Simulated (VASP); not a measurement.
# C in VASP: notebook

Runs on C. Level: PBE+D3(BJ). Tasks: relaxation of the atoms, single point.

All numbers are computed with VASP 6.6.1; they aren't measurements. Logs are shortened: lines on timing, memory, paths and dates and some standing lists are left out, and cuts for length are marked.

### 1 The cell of the first run

The cell holds a slab with vacuum, 9 atoms: a = 4.931 Å, b = 4.931 Å, c = 15.500 Å, α = 90.00°, β = 90.00°, γ = 120.00°.

### 2 Relaxation of the atoms, PBE+D3(BJ), collinear spin

The input, INCAR:

```
  PREC = Accurate
  ENCUT = 520
  EDIFF = 1E-6
  ISMEAR = 0
  SIGMA = 0.1
  LREAL = False
  LASPH = True
  NELM = 150
  ALGO = Normal
  ISIF = 2
  LWAVE = False
  LCHARG = False
  ISPIN = 2
  MAGMOM = 0 0 0 0 0 0 0 0 2
  LORBIT = 11
  LDIPOL = True
  IDIPOL = 3
  DIPOL = 0.5 0.5 0.269
  GGA = PE
  IVDW = 12
  IBRION = 2
  NSW = 36
  EDIFFG = -0.025
  KPAR = 4
```

The input, KPOINTS:

```
Automatic mesh
0
Gamma
  6 6 1
```

The input, POSCAR:

```
C
1.0
    4.9314011751      0.0000000000      0.0000000000
   -2.4657005876      4.2707186939      0.0000000000
    0.0000000000      0.0000000000     15.5000000000
C
9
Selective dynamics
Direct
    0.1666666667      0.3333333333      0.2580645161  F F F
    0.1666666667      0.8333333333      0.2580645161  F F F
    0.6666666667      0.3333333333      0.2580645161  F F F
    0.6666666667      0.8333333333      0.2580645161  F F F
    0.3333333333      0.1666666667      0.2580645161  F F F
    0.3333333333      0.6666666667      0.2580645161  F F F
    0.8333333333      0.1666666667      0.2580645161  F F F
    0.8333333333      0.6666666667      0.2580645161  F F F
    0.1666666667      0.4166666667      0.3549022243  F F T
```

Potentials or basis: VASP PAW PBE potentials, release 64 (C).

Started as:

```console
cat potpaw_PBE.64/C/POTCAR > POTCAR
mpirun -np 4 vasp_std > vasp.out
```

OUTCAR:

```text
PREC = Accurate
   ENCUT = 520
   EDIFF = 1E-6
   ISMEAR = 0
   LREAL = False
   LASPH = True
   NELM = 150
   ISIF = 2
   ISPIN = 2
   LORBIT = 11
   GGA = PE
   IVDW = 12
   IBRION = 2
   NSW = 36
   EDIFFG = -0.025
 IVDW          = 12

 ion  position               nearest neighbor table
   1  0.167  0.333  0.258-   5 1.42   7 1.42   6 1.42   9 1.56
   2  0.167  0.833  0.258-   6 1.42   8 1.42   5 1.42
   3  0.667  0.333  0.258-   7 1.42   5 1.42   8 1.42
   4  0.667  0.833  0.258-   8 1.42   6 1.42   7 1.42
   5  0.333  0.167  0.258-   1 1.42   3 1.42   2 1.42
   6  0.333  0.667  0.258-   2 1.42   4 1.42   1 1.42   9 1.85
   7  0.833  0.167  0.258-   3 1.42   1 1.42   4 1.42
   8  0.833  0.667  0.258-   4 1.42   2 1.42   3 1.42
   9  0.167  0.417  0.355-   1 1.56   6 1.85

  LATTYP: Found a hexagonal cell.
 ALAT       =     4.9314011751
 C/A-ratio  =     3.1431229076

  Lattice vectors:

 A1 = (   4.9314011751,   0.0000000000,   0.0000000000)
 A2 = (  -2.4657005876,   4.2707186939,   0.0000000000)
 A3 = (   0.0000000000,   0.0000000000,  15.5000000000)

Analysis of symmetry for initial positions (statically):
=====================================================================
 Subroutine PRICEL returns:
 Original cell was already a primitive cell.

 Routine SETGRP: Setting up the symmetry group for a
 hexagonal supercell.

 Subroutine GETGRP returns: Found  1 space group operations
 (whereof  1 operations were pure point group operations)
 out of a pool of 24 trial point group operations.

The static configuration has the point symmetry C_1 .

Analysis of symmetry for dynamics (positions and initial velocities):
=====================================================================
 Subroutine PRICEL returns:
 Original cell was already a primitive cell.

 Routine SETGRP: Setting up the symmetry group for a
 hexagonal supercell.

 Subroutine GETGRP returns: Found  1 space group operations
 (whereof  1 operations were pure point group operations)
 out of a pool of 24 trial point group operations.

The dynamic configuration has the point symmetry C_1 .

Analysis of constrained symmetry for selective dynamics:
=====================================================================
 Subroutine PRICEL returns:
 Original cell was already a primitive cell.

 Routine SETGRP: Setting up the symmetry group for a
 hexagonal supercell.

[... 164 lines left out ...]
 NGX is ok and might be reduce to    40

 dipolmoment           0.000000      0.000000     -0.032834 electrons x Angstroem

--------------------------------------- Ionic step        1  -------------------------------------------

 number of electron      35.9999996 magnetization       0.0115809

 number of electron      35.9999996 magnetization      -0.0000984

 Free energy of the ion-electron system (eV)
  ---------------------------------------------------
  ext. energy  EPLUGINS =         0.00000000
  ---------------------------------------------------
  free energy    TOTEN  =       -76.19036386 eV

  energy without entropy =      -76.18302576  energy(sigma->0) =      -76.18669481

------------------------ aborting loop because EDIFF is reached ----------------------------------------

 Edisp (eV)   -0.81192

 E8    (eV) :    -0.2532
[... 85 lines left out ...]
--------------------------------------- Ionic step        3  -------------------------------------------

 number of electron      35.9999996 magnetization      -0.0000052

 dipolmoment           0.000000      0.000000      0.202285 electrons x Angstroem

 Free energy of the ion-electron system (eV)
  ---------------------------------------------------
  ext. energy  EPLUGINS =         0.00000000
  ---------------------------------------------------
  free energy    TOTEN  =       -76.19228084 eV

  energy without entropy =      -76.18503227  energy(sigma->0) =      -76.18865655

 E-fermi :  -2.5508     XC(G=0):  -3.1640

 val. band max:       -2.6666214497   @ k =   0.3333  -0.0000   0.0000
 cond. band min:      -2.5160413163   @ k =   0.1667   0.0000   0.0000
 fundamental gap:      0.1505801334
 Fermi energy:        -2.5507950340

 spin component 1

 k-point     1 :       0.0000    0.0000    0.0000
  band No.  band energies     occupation
      1     -23.0463      1.00000
      2     -18.7093      1.00000
      3     -17.4033      1.00000
      4     -17.1605      1.00000
      5     -16.4387      1.00000
      6     -16.2905      1.00000
[... 529 lines left out ...]
     23       3.4941      0.00000
     24       3.6092      0.00000
 Fermi energy:        -2.5507950340

 spin component 2

 k-point     1 :       0.0000    0.0000    0.0000
  band No.  band energies     occupation
      1     -23.0463      1.00000
      2     -18.7093      1.00000
      3     -17.4033      1.00000
      4     -17.1605      1.00000
      5     -16.4387      1.00000
      6     -16.2905      1.00000
[... 529 lines left out ...]
     23       3.4945      0.00000
     24       3.6086      0.00000

------------------------ aborting loop because EDIFF is reached ----------------------------------------

 vacuum level on the upper side and lower side of the slab       (xc-potential included)         0.839        -0.849

 Edisp (eV)   -0.81108

 E8    (eV) :    -0.2530

  FORCE on cell =-STRESS in cart. coord.  units (eV):
  Direction    XX          YY          ZZ          XY          YZ          ZX
  --------------------------------------------------------------------------------------
  -------------------------------------------------------------------------------------
  Total       5.76086     3.36828    -0.05205    -0.93608     0.93995     0.16673
  in kB      28.27451    16.53166    -0.25544    -4.59429     4.61332     0.81829
  external pressure =       14.85 kB  Pullay stress =        0.00 kB
[... 24 lines left out ...]
  FREE ENERGIE OF THE ION-ELECTRON SYSTEM (eV)
  ---------------------------------------------------
  free  energy   TOTEN  =       -77.0033619461 eV

  energy  without entropy=      -76.9961133771  energy(sigma->0) =      -76.99973766

 reached required accuracy - stopping structural energy minimisation

 vacuum level on the upper side and lower side of the slab         3.260         1.517

 total charge

# of ion       s       p       d       tot
------------------------------------------
    1        0.864   1.880   0.000   2.743
    2        0.863   1.779   0.000   2.642
    3        0.861   1.784   0.000   2.645
    4        0.859   1.788   0.000   2.648
    5        0.863   1.782   0.000   2.645
    6        0.859   1.799   0.000   2.658
    7        0.864   1.776   0.000   2.641
    8        0.861   1.786   0.000   2.647
    9        1.035   1.133   0.000   2.168
--------------------------------------------------
tot          7.928  15.508   0.000  23.437

 magnetization (x)

# of ion       s       p       d       tot
------------------------------------------
    1        0.000   0.000   0.000   0.000
    2       -0.000  -0.000   0.000  -0.000
    3       -0.000  -0.000   0.000  -0.000
    4       -0.000   0.000   0.000   0.000
    5        0.000   0.000   0.000   0.000
    6        0.000   0.000   0.000   0.000
    7        0.000   0.000   0.000   0.000
    8        0.000   0.000   0.000   0.000
    9        0.000  -0.000   0.000  -0.000
--------------------------------------------------
tot          0.000  -0.000   0.000  -0.000
```

Run time: 3.9 min. Hardware: 4 MPI ranks of Intel Xeon 6975P-C (Granite Rapids), shared host; peak memory 0.74 GiB.

Results:

| Item | Value |
| --- | --- |
| Free energy | -77.0034 eV |
| Energy gained by relaxing | 0.1 meV/atom |
| Ionic steps | 3 |
| Band gap on the k mesh | zero (filled and empty bands overlap) |
| Net moment | 0.00 μB per cell |
| Valence electrons inside the program's atomic spheres | C 2.74, 2.64, 2.65, 2.66, 2.17 (each value once) |
| Dispersion energy per atom | -0.090 eV |

Step by step:
```
step  energy change (eV)  largest force on free atoms (eV/Å)  pressure (GPa)
   1              0.0000                              0.1903            1.42
   2             -0.0010                              0.0352            1.47
   3             -0.0011                              0.0001            1.49
```

Final structure:
```xyz
9
Lattice="4.9314 0.0000 0.0000 -2.4657 4.2707 0.0000 0.0000 0.0000 15.5000" Properties=species:S:1:pos:R:3 pbc="T T T"
C     0.0000    1.4236    4.0000
C    -1.2329    3.5589    4.0000
C     2.4657    1.4236    4.0000
C     1.2329    3.5589    4.0000
C     1.2328    0.7118    4.0000
C     0.0000    2.8471    4.0000
C     3.6986    0.7118    4.0000
C     2.4657    2.8471    4.0000
C    -0.2055    1.7795    5.4898
```

Levels at points of the mesh, in eV from the Fermi level:
Spin up:
| k point | band 15 | band 16 | band 17 | band 18 | band 19 | band 20 | band 21 | band 22 |
| --- | --- | --- | --- | --- | --- | --- | --- | --- |
| (0.00, 0.00, 0.00) | -3.43 | -2.97 | -2.68 | -0.79 | -0.12 | 0.39 | 3.28 | 3.45 |
| (0.50, 0.00, 0.00) | -4.36 | -3.92 | -2.80 | 0.15 | 0.76 | 1.56 | 3.50 | 5.09 |
| (0.00, 0.50, 0.00) | -4.42 | -3.55 | -2.85 | -0.34 | 0.90 | 2.67 | 2.93 | 4.72 |
| (0.50, 0.50, 0.00) | -4.29 | -3.95 | -2.90 | 0.51 | 0.67 | 1.07 | 3.89 | 5.16 |
Spin down:
```csv
k point,band 16,band 17,band 18,band 19,band 20,band 21
"(0.00, 0.00, 0.00)",-2.97,-2.68,-0.79,-0.12,0.39,3.28
"(0.50, 0.00, 0.00)",-3.92,-2.80,0.15,0.76,1.56,3.50
"(0.00, 0.50, 0.00)",-3.55,-2.85,-0.34,0.90,2.67,2.93
"(0.50, 0.50, 0.00)",-3.95,-2.90,0.51,0.67,1.07,3.89
```

### 3 Single point, PBE+D3(BJ), collinear spin

The input, INCAR:

```
  ALGO = Normal
  DIPOL = 0.5 0.5 0.269
  EDIFF = 1E-6
  ENCUT = 520
  GGA = PE
  IDIPOL = 3
  ISIF = 2
  ISMEAR = 0
  ISPIN = 2
  IVDW = 12
  LASPH = T
  LCHARG = F
  LDIPOL = T
  LORBIT = 11
  LREAL = F
  LWAVE = F
  MAGMOM = 0 0 0 0 0 0 0 0 2
  NBANDS = 32
  NELM = 150
  PREC = Accurate
  SIGMA = 0.1
```

The input, KPOINTS:

```
k-points
0
Gamma
  6 6 1
```

The input, POSCAR:

```
C
1.0
    4.9314011751      0.0000000000      0.0000000000
   -2.4657005876      4.2707186939      0.0000000000
    0.0000000000      0.0000000000     15.5000000000
C
9
Direct
    0.1666666667      0.3333333333      0.2580645161
    0.1666666667      0.8333333333      0.2580645161
    0.6666666667      0.3333333333      0.2580645161
    0.6666666667      0.8333333333      0.2580645161
    0.3333333333      0.1666666667      0.2580645161
    0.3333333333      0.6666666667      0.2580645161
    0.8333333333      0.1666666667      0.2580645161
    0.8333333333      0.6666666667      0.2580645161
    0.1666666667      0.4166666667      0.3539425340
```

Potentials or basis: VASP PAW PBE potentials, release 64 (C).

Started as:

```console
cat potpaw_PBE.64/C/POTCAR > POTCAR
mpirun -np 1 vasp_std > vasp.out
```

It took 23 min on 1 thread of Intel Xeon 8481C, shared host; peak memory 0.72 GiB.

It converged, with:

- Free energy: -77.0032 eV
- Largest force: 2.283 eV/Å
- Band gap on the k mesh: zero (filled and empty bands overlap)
- Net moment: 0.00 μB per cell
- Valence electrons inside the program's atomic spheres: C 2.75, 2.64, 2.65, 2.66, 2.17 (each value once)
- Dispersion energy per atom: -0.090 eV

Forces in eV/Å, atoms in the order of the input:
```
C    0.209 -0.787  0.164
C   -0.752  0.529 -0.144
C   -0.506 -0.444 -0.048
C    1.298 -0.183  0.156
C    1.999 -0.940 -0.576
C   -0.363  0.967  0.857
C   -1.448 -0.494 -0.237
C   -0.546  0.710 -0.237
C    0.108  0.642  0.065
```

Levels at points of the mesh, in eV from the Fermi level:
Spin up:
| k point | band 14 | band 15 | band 16 | band 17 | band 18 | band 19 | band 20 | band 21 | band 22 | band 23 |
| --- | --- | --- | --- | --- | --- | --- | --- | --- | --- | --- |
| (0.00, 0.00, 0.00) | -3.52 | -3.43 | -2.97 | -2.68 | -0.79 | -0.12 | 0.39 | 3.29 | 3.46 | 3.92 |
| (0.50, 0.00, 0.00) | -5.32 | -4.36 | -3.93 | -2.79 | 0.15 | 0.77 | 1.57 | 3.51 | 5.10 | 5.46 |
| (0.00, 0.50, 0.00) | -5.37 | -4.42 | -3.55 | -2.84 | -0.35 | 0.91 | 2.67 | 2.94 | 4.73 | 5.54 |
| (0.50, 0.50, 0.00) | -5.28 | -4.28 | -3.95 | -2.89 | 0.52 | 0.67 | 1.07 | 3.91 | 5.17 | 5.42 |
Spin down:
| k point | band 14 | band 15 | band 16 | band 17 | band 18 | band 19 | band 20 | band 21 | band 22 | band 23 |
| --- | --- | --- | --- | --- | --- | --- | --- | --- | --- | --- |
| (0.00, 0.00, 0.00) | -3.52 | -3.43 | -2.97 | -2.68 | -0.79 | -0.12 | 0.39 | 3.29 | 3.47 | 3.92 |
| (0.50, 0.00, 0.00) | -5.32 | -4.36 | -3.93 | -2.79 | 0.15 | 0.77 | 1.57 | 3.51 | 5.10 | 5.47 |
| (0.00, 0.50, 0.00) | -5.37 | -4.42 | -3.55 | -2.84 | -0.35 | 0.91 | 2.67 | 2.94 | 4.73 | 5.54 |
| (0.50, 0.50, 0.00) | -5.28 | -4.28 | -3.95 | -2.89 | 0.52 | 0.67 | 1.07 | 3.91 | 5.18 | 5.43 |

The gap in the log of VASP goes by the Fermi energy; the results here count the filled bands.